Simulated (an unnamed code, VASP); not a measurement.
# One calculation of Rh, two programs

```
Rh
1.0
     2.67271    0.00000    0.00000
    -1.33635    2.31463    0.00000
     0.00000    0.00000    4.30653
Rh
2
Direct
  0.66667 0.33333 0.75000
  0.33333 0.66667 0.25000
```

Alike in both runs: functional LDA; k mesh 11 × 11 × 6; occupations fermi-dirac, width 0.15 eV; no spin polarisation.

The unnamed code relaxed the structure, and its values are those at the end. VASP's run is a single point on that final structure, the one shown.

|  | VASP | unnamed code |
| --- | --- | --- |
| version | VASP 6.6.1 | unnamed code |
| potentials or method | VASP PAW LDA potentials, release 64 (Rh_pv), cutoff 520 eV | plane waves, PAW |
| valence electrons in the cell | 30 | 34 |

|  | VASP | unnamed code | unnamed code less VASP |
| --- | --- | --- | --- |
| pressure (GPa) | 0.9 | 0.0 | -0.92 |

LDA's correlation is that of Perdew and Zunger in VASP and of Perdew and Wang (1992) in the unnamed code. VASP's potentials hold 30 valence electrons a cell and the unnamed code's 34, so a difference there can come from the potentials and not from the codes. The unnamed code's warnings: structure snapped to symmetry.
